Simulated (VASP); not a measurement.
Runs of VASP 6.6.1 on Lu. The structure is that of space group Pm-3m (No. 221), or close to it. The cells are those of the table. This isn't the form of Lu at room conditions, which is hcp.

| task | spin | cell | k mesh | cutoff (eV) | gap on the mesh (eV) | pressure (GPa) |
| --- | --- | --- | --- | --- | --- | --- |
| single point | off | a = 3.091 Å, 1 atom | 12 × 12 × 12 | 520 | none | -1.1 |
| single point | non-collinear, zero start, SOC | a = 3.051 Å, 1 atom | 10 × 10 × 10 | 520 | - | -0.4 |
| single point | off | a = 3.051 Å, 1 atom | 10 × 10 × 10 | 520 | none | (a) |
| single point | off | a = 2.967 Å, 1 atom | 12 × 12 × 12 | 520 | none | 3.3 |
| relaxation of cell and atoms | off | relaxed from a = 3.170 Å, 1 atom | 10 × 10 × 10 | 600 | none | 0.0 |

Alike in all rows: level LDA; potentials or basis VASP PAW PBE potentials, release 64 (Lu); smearing fermi-dirac 0.1 eV.

Problem. Estimate the missing entries.

Solution. (a) 0.1.

Caveats: the PAW data sets were made with another functional, which shifts forces and pressure a little; spin-orbit coupling is left out, which moves the levels of the heavy elements (at least some runs); the cell stands under pressure (at least some runs).

A k mesh can miss the band edges, and rows without SOC leave out spin-orbit coupling on Lu.

A gap of «none» marks levels without a gap at the run's occupations.

Wall-clock times: LDA single point (3 runs), 48 to 62 s each; LDA single point with spin-orbit coupling, 3.2 min; LDA cell relaxation, 6.7 min. They ran on one MPI rank of Intel Xeon 8259CL. Launch command of the longest: `mpirun -np 1 vasp_std > vasp.out`. Each time covers all that its run computed. The hosts were shared, so the times are rough.
